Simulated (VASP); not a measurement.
# Al5Cl (F-43m) in VASP: relaxation of cell and atoms with PBE

Aim: the relaxation of cell and atoms of Al5Cl with PBE.

Program: VASP 6.6.1. These are calculated values, not measurements. Logs are shortened: lines on timing, memory, paths and dates and some standing lists are left out, and cuts for length are marked.

## Step 1: The cell of the first run

The structure is cubic, space group F-43m (No. 216). Conventional cell: a = 7.791 Å, b = 7.791 Å, c = 7.791 Å, α = 90.00°, β = 90.00°, γ = 90.00°. Al (site symmetry 3m) has 9 Al at 2.41 to 3.20 Å and 3 Cl at 3.27 Å within 3.3 Å. Within 4.2 Å of Al (site symmetry -43m) lie 12 Al at 3.20 Å and 4 Cl at 3.37 Å. Cl (site symmetry -43m) has 16 Al at 3.27 to 3.37 Å within 4.3 Å.

The cell was generated, and may not be a known phase.

## Step 2: Relaxation of cell and atoms, PBE

INCAR

```
SYSTEM = Al5Cl
PREC = Accurate
ENCUT = 500
EDIFF = 1E-7
ISMEAR = 0
SIGMA = 0.1
LREAL = .FALSE.
LASPH = .TRUE.
NELM = 120
ALGO = Normal
ISIF = 3
LWAVE = .FALSE.
LCHARG = .FALSE.
GGA = PE
IBRION = 2
NSW = 90
EDIFFG = -0.04
GGA_COMPAT = .FALSE.
NELMIN = 4
```

KPOINTS

```
Automatic mesh
0
G
  4 4 4
  0 0 0
```

POSCAR

```
Al5Cl
1.0
    0.0000000000      3.8957101000      3.8957101000
    3.8957101000      0.0000000000      3.8957101000
    3.8957101000      3.8957101000      0.0000000000
Al Cl
5 1
Direct
    0.8908256200      0.8908256200      0.8908256200
    0.8908256200      0.8908256200      0.3275231400
    0.8908256200      0.3275231400      0.8908256200
    0.3275231400      0.8908256200      0.8908256200
    0.2500000000      0.2500000000      0.2500000000
    0.5000000000      0.5000000000      0.5000000000
```

Potentials or basis: VASP PAW PBE potentials, release 64 (Al, Cl).

Launch:

```
$ cat potpaw_PBE.64/Al/POTCAR potpaw_PBE.64/Cl/POTCAR > POTCAR
$ mpirun -np 1 vasp_std > vasp.out
```

OUTCAR:

```text
SYSTEM = Al5Cl
   PREC = Accurate
   ENCUT = 500
   EDIFF = 1E-7
   ISMEAR = 0
   LREAL = .FALSE.
   LASPH = .TRUE.
   NELM = 120
   ISIF = 3
   GGA = PE
   IBRION = 2
   NSW = 90
   EDIFFG = -0.04
   NELMIN = 4

 ion  position               nearest neighbor table
   1  0.891  0.891  0.891-   2 2.41   3 2.41   4 2.41   2 3.10   3 3.10   4 3.10   5 3.20   5 3.20
                             5 3.20
   2  0.891  0.891  0.328-   1 2.41   3 2.41   4 2.41   1 3.10   3 3.10   4 3.10   5 3.20   5 3.20
                             5 3.20
   3  0.891  0.328  0.891-   1 2.41   2 2.41   4 2.41   2 3.10   1 3.10   4 3.10   5 3.20   5 3.20
                             5 3.20
   4  0.328  0.891  0.891-   1 2.41   2 2.41   3 2.41   1 3.10   2 3.10   3 3.10   5 3.20   5 3.20
                             5 3.20
   5  0.250  0.250  0.250-   1 3.20   2 3.20   3 3.20   1 3.20   2 3.20   4 3.20   1 3.20   3 3.20
                             4 3.20   2 3.20   3 3.20   4 3.20
   6  0.500  0.500  0.500-

  LATTYP: Found a face centered cubic cell.
 ALAT       =     7.7914202000

  Lattice vectors:

 A1 = (   0.0000000000,   3.8957101000,   3.8957101000)
 A2 = (   3.8957101000,   0.0000000000,   3.8957101000)
 A3 = (   3.8957101000,   3.8957101000,   0.0000000000)

Analysis of symmetry for initial positions (statically):
=====================================================================
 Subroutine PRICEL returns:
 Original cell was already a primitive cell.

 Routine SETGRP: Setting up the symmetry group for a
 face centered cubic supercell.

 Subroutine GETGRP returns: Found 24 space group operations
 (whereof 24 operations were pure point group operations)
 out of a pool of 48 trial point group operations.

The static configuration has the point symmetry T_d .

Analysis of symmetry for dynamics (positions and initial velocities):
=====================================================================
 Subroutine PRICEL returns:
 Original cell was already a primitive cell.

 Routine SETGRP: Setting up the symmetry group for a
 face centered cubic supercell.

 Subroutine GETGRP returns: Found 24 space group operations
 (whereof 24 operations were pure point group operations)
 out of a pool of 48 trial point group operations.

The dynamic configuration has the point symmetry T_d .

 Subroutine INISYM returns: Found 24 space group operations
 (whereof 24 operations are pure point group operations),
 and found     1 'primitive' translations

----------------------------------------------------------------------------------------

[... 80 lines left out ...]
   LASPH  =      T    aspherical Exc in radial PAW
   ENCUT  =  500.0 eV  36.75 Ry    6.06 a.u.  10.04 10.04 10.04*2*pi/ulx,y,z
   NELM   =    120;   NELMIN=  4; NELMDL= -5     # of ELM steps
   EDIFF  = 0.1E-06   stopping-criterion for ELM
   LREAL  =      F    real-space projection
   EDIFFG = -.4E-01   stopping-criterion for IOM
   NSW    =     90    number of steps for IOM
   IBRION =      2    ionic relax: 0-MD 1-quasi-New 2-CG
   NFREE  =      1    steps in history (QN), initial steepest desc. (CG)
   ISIF   =      3    stress and relaxation
   ISYM   =      2    0-nonsym 1-usesym 2-fastsym
   POTIM  = 0.5000    time-step for ionic-motion
   TEBEG  =    0.0;   TEEND  =   0.0 temperature during run
   PSTRESS=    0.0 pullay stress
   NELECT =      22.0000    total number of electrons
   NUPDOWN=      -1.0000    fix difference up-down
   EMIN   =  10.00;   EMAX   =-10.00  energy-range for DOS
   EFERMI =   0.00;   METHOD = LEGACY
   ISMEAR =     0;   SIGMA  =   0.10  broadening in eV -4-tet -1-fermi 0-gaus
   EFERMI_NEDOS =   21; number of points for ismear=-14 and -15
   IALGO  =     38    algorithm
   IMIX   =      4    mixing-type and parameters
     AMIX     =   0.40;   BMIX     =  1.00
     AMIX_MAG =   1.60;   BMIX_MAG =  1.00
  volume/ion in A,a.u.               =      19.71       132.99
  Fermi-wavevector in a.u.,A,eV,Ry     =   0.934586  1.766111 11.884013  0.873450
  Thomas-Fermi vector in A             =   2.061406
   LORBIT       =      0    0 simple, 1 ext, 2 COOP (PROOUT), +10 PAW based schemes
   GGA     = PE    functional components
   LHFCALC =     F    Hartree Fock is set to
   AEXX    =    0.0000 exact exchange contribution
   IVDW    =     0    specifies the selected vdW correction
   LEPSILON=     F    determine dielectric tensor
   LRPA    =     F    only Hartree local field effects (RPA)
 conjugate gradient relaxation of ions
 non-spin polarized calculation
 Gauss-broadening in eV      SIGMA  =   0.10
  energy-cutoff  :      500.00
  volume of cell :      118.25
 maximum number of plane-waves:      3028
   NGX = 21   NGY = 21   NGZ = 21

--------------------------------------- Ionic step        1  -------------------------------------------

 number of electron      22.0000001 magnetization

 Free energy of the ion-electron system (eV)
  ---------------------------------------------------
  ext. energy  EPLUGINS =         0.00000000
  ---------------------------------------------------
  free energy    TOTEN  =       -17.82429827 eV

  energy without entropy =      -17.79989448  energy(sigma->0) =      -17.81209638

------------------------ aborting loop because EDIFF is reached ----------------------------------------

  FORCE on cell =-STRESS in cart. coord.  units (eV):
  Direction    XX          YY          ZZ          XY          YZ          ZX
  --------------------------------------------------------------------------------------
  -------------------------------------------------------------------------------------
  Total        3.9033334      3.9033334      3.9033334      0.0000000     -0.0000000      0.0000000
  in kB       52.8879023     52.8879023     52.8879023      0.0000000     -0.0000000      0.0000000
  external PRESSURE =      52.8879023 kB  Pullay stress =       0.0000000 kB
[... 227 lines left out ...]
--------------------------------------- Ionic step        7  -------------------------------------------

 number of electron      22.0000001 magnetization

 Free energy of the ion-electron system (eV)
  ---------------------------------------------------
  ext. energy  EPLUGINS =         0.00000000
  ---------------------------------------------------
  free energy    TOTEN  =       -19.36636907 eV

  energy without entropy =      -19.33364166  energy(sigma->0) =      -19.35000537

 E-fermi :   6.1926     XC(G=0):  -9.6058

 val. band max:        6.0802011936   @ k =   0.0000   0.0000   0.0000
 cond. band min:       6.2324068321   @ k =   0.5000   0.2500   0.0000
 fundamental gap:      0.1522056384
 Fermi energy:         6.1925659462

 k-point     1 :       0.0000    0.0000    0.0000
  band No.  band energies     occupation
      1      -9.7305      2.00000
      2      -2.9497      2.00000
      3       1.3221      2.00000
      4       1.3221      2.00000
      5       1.3221      2.00000
      6       2.0198      2.00000
      7       3.6918      2.00000
      8       3.6918      2.00000
      9       3.6918      2.00000
     10       3.8663      2.00000
     11       4.5831      2.00000
     12       4.5831      2.00000
     13       4.5831      2.00000
     14       6.0802      1.88796
[... 158 lines left out ...]
  FREE ENERGIE OF THE ION-ELECTRON SYSTEM (eV)
  ---------------------------------------------------
  free  energy   TOTEN  =       -19.3663690743 eV

  energy  without entropy=      -19.3336416606  energy(sigma->0) =      -19.35000537

 reached required accuracy - stopping structural energy minimisation
```

CONTCAR:

```text
Al5Cl
   1.00000000000000
     0.0000000000000000    3.8842555897369757    3.8842555897369757
     3.8842555897369757   -0.0000000000000000    3.8842555897369757
     3.8842555897369757    3.8842555897369757   -0.0000000000000000
  Al              Cl
     5     1
Direct
     0.8751912641883892    0.8751912641883892    0.8751912641883892
     0.8751912641883892    0.8751912641883892    0.3744262074348321
     0.8751912641883892    0.3744262074348321    0.8751912641883892
     0.3744262074348321    0.8751912641883892    0.8751912641883892
     0.2500000000000000    0.2500000000000000    0.2500000000000000
     0.5000000000000000    0.5000000000000000    0.5000000000000000

  0.00000000E+00  0.00000000E+00  0.00000000E+00
  0.00000000E+00  0.00000000E+00  0.00000000E+00
  0.00000000E+00  0.00000000E+00  0.00000000E+00
  0.00000000E+00  0.00000000E+00  0.00000000E+00
  0.00000000E+00  0.00000000E+00  0.00000000E+00
  0.00000000E+00  0.00000000E+00  0.00000000E+00
```

Run time: 1.9 min. Hardware: 1 thread of Intel Xeon 8481C, shared host; peak memory 0.24 GiB.

Results:

```
Free energy                           : -19.3664 eV
Relaxed volume                        : 19.53 Å³/atom
Relaxed cell                          : a = 5.493 Å, b = 5.493 Å, c = 5.493 Å, α = 60.00°, β = 60.00°, γ = 60.00°
Space group after relaxing (to 0.1 Å) : F-43m (No. 216)
Energy gained by relaxing             : 257.0 meV/atom
Ionic steps                           : 7
Pressure after relaxing               : 0.0 GPa
Largest force after relaxing          : 0.018 eV/Å
```

Forces in eV/Å, atoms in the order of the input:
```
Al   0.010  0.010  0.010
Al  -0.010 -0.010  0.010
Al  -0.010  0.010 -0.010
Al   0.010 -0.010 -0.010
Al   0.000  0.000  0.000
Cl   0.000  0.000  0.000
```

The path:
| step | energy change (eV) | largest force (eV/Å) | pressure (GPa) | volume (Å³) |
| --- | --- | --- | --- | --- |
| 1 | 0.0000 | 4.2157 | 5.29 | 118.25 |
| 2 | -1.3733 | 0.0316 | -3.93 | 129.73 |
| 3 | -1.3905 | 0.3302 | -3.42 | 128.16 |
| 4 | -1.5266 | 0.0944 | -1.30 | 120.66 |
| 5 | -1.5418 | 0.0416 | -0.11 | 117.57 |
| 6 | -1.5418 | 0.0517 | -0.03 | 117.36 |
| 7 | -1.5421 | 0.0176 | 0.04 | 117.21 |

Final structure:
```yaml
crystal:
  lattice:
    - [0.00000, 3.88426, 3.88426]
    - [3.88426, 0.00000, 3.88426]
    - [3.88426, 3.88426, 0.00000]
  atoms:
    - { symbol: Al, position: [0.87519, 0.87519, 0.87519] }
    - { symbol: Al, position: [0.87519, 0.87519, 0.37443] }
    - { symbol: Al, position: [0.87519, 0.37443, 0.87519] }
    - { symbol: Al, position: [0.37443, 0.87519, 0.87519] }
    - { symbol: Al, position: [0.25000, 0.25000, 0.25000] }
    - { symbol: Cl, position: [0.50000, 0.50000, 0.50000] }
```

Caveat: the highest band is partly filled, so the run has too few bands.
